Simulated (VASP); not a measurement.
HgTe:

```
CELL_PARAMETERS angstrom
0.00000 3.28920 3.28920
3.28920 0.00000 3.28920
3.28920 3.28920 0.00000
ATOMIC_POSITIONS crystal
Hg 0.00000 0.00000 0.00000
Te 0.25000 0.25000 0.25000
```

Base run:

```yaml
Program: VASP 6.6.1
Functional: PBEsol
Potentials_or_basis: VASP PAW PBE potentials, release 64 (Hg, Te)
Cutoff: 500 eV
k_mesh: 6 × 6 × 6
Occupations: fermi-dirac, width 0.02 eV
Spin: no spin polarisation
```

Its results: band gap on the k mesh zero (filled and empty bands touch); pressure -1.1 GPa.

**Question.** The run is repeated on the same cell with these changes: functional from PBEsol to r2SCAN; cutoff from 500 eV to 550 eV; k mesh from 6 × 6 × 6 to 4 × 4 × 4. What comes out?

**Answer.** Band gap on the k mesh zero (filled and empty bands touch); pressure 0.4 GPa.

Several settings changed at once.

Caveats: some runs use coarse meshes; semilocal functionals underestimate gaps, and a narrow one can read as zero; the PAW data sets were made with another functional, which shifts forces and pressure a little; spin-orbit coupling is left out, which moves the levels of the heavy elements.

Wall-clock times with 2 atoms in the input: PBEsol single point, 22 s; r2SCAN single point, 61 s. They ran on one MPI rank of Intel Xeon 8481C. Launch command: `mpirun -np 1 vasp_std > vasp.out`. The times give a sense of scale, and aren't a controlled comparison. The hosts were shared with other jobs.
